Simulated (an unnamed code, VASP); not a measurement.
# HfB2 in VASP and in the unnamed code

The input INCAR:

```
PREC = Accurate
ENCUT = 500
EDIFF = 1E-7
ISMEAR = 0
SIGMA = 0.1
LREAL = False
LASPH = True
NELM = 120
ALGO = Normal
ISIF = 3
LWAVE = False
LCHARG = False
GGA = PE
IBRION = 2
NSW = 100
EDIFFG = -0.01
GGA_COMPAT = False
NELMIN = 4
```

KPOINTS

```
Automatic mesh
0
Gamma
  18 18 18
```

Contents of POSCAR:

```
HfB2
1.0
   -2.4303868757      2.4303868757      1.5559582930
    2.4303868757     -2.4303868757      1.5559582930
    2.4303868757      2.4303868757     -1.5559582930
Hf B
1 2
Direct
    0.0000000000      0.0000000000      0.0000000000
    0.2500000000      0.7500000000      0.5000000000
    0.7500000000      0.2500000000      0.5000000000
```

Input for the unnamed code:

```yaml
crystal:
  lattice:
    - [-2.4303868757, 2.4303868757, 1.555958293]
    - [2.4303868757, -2.4303868757, 1.555958293]
    - [2.4303868757, 2.4303868757, -1.555958293]
  atoms:
    - { symbol: Hf, position: [0.0, 0.0, 0.0] }
    - { symbol: B, position: [0.25, 0.75, 0.5] }
    - { symbol: B, position: [0.75, 0.25, 0.5] }
basis:
  ecutwfc: 420
kpoints:
  mp_grid: { grid: [18, 18, 18] }
hamiltonian:
  xc: pbe
scf:
  occupations: { method: gaussian, width: 0.1 }
output:
  forces: true
  stress: true
  eigenvalues: true
relax:
  adjacent_minimum: "off"
  f_tol: 0.01
  max_steps: 80
  cell: { stress_tol: 0.05 }
```

Alike in both runs: task relaxation of cell and atoms; functional PBE; k mesh 18 × 18 × 18; occupations gaussian, width 0.1 eV; no spin polarisation.

|  | VASP | unnamed code |
| --- | --- | --- |
| version | VASP 6.6.1 | unnamed code |
| potentials or method | VASP PAW PBE potentials, release 64 (Hf_pv, B) | scalar-relativistic, plane waves, PAW |
| plane-wave cutoff (eV) | 500 | 420 |
| valence electrons in the cell | 16 | 32 |

The unnamed code gave:

- gap on the k mesh at the Fermi level, each at its own relaxed structure (eV): none
- relaxed volume (Å³/atom): 12.25
- relaxed length of the cell vector where the two differ most in proportion (Å): 3.772

Estimate VASP's values.

gap on the k mesh at the Fermi level, each at its own relaxed structure (eV): none; relaxed volume (Å³/atom): 12.21; relaxed length of the cell vector where the two differ most in proportion (Å): 3.767.

A gap of «none» marks a metal or a gap that the smearing closes. VASP's potentials hold 16 valence electrons a cell and the unnamed code's 32, so a difference there can come from the potentials and not from the codes.

Neither program's run includes spin-orbit coupling.

How long it took:

- unnamed code: 175 s of wall time on 1 thread (processor not recorded), started by `dft run input.yaml --threads 1 --pin off --max-ram 2560MiB --backend cpu --events-out ev --progress --plain --runs-dir out`.

Each time is that of a single run on a shared host, so it is rough. The unnamed code's time covers its whole relaxation, of 4 steps. The unnamed code was a development build. These times show the scale of the cost.
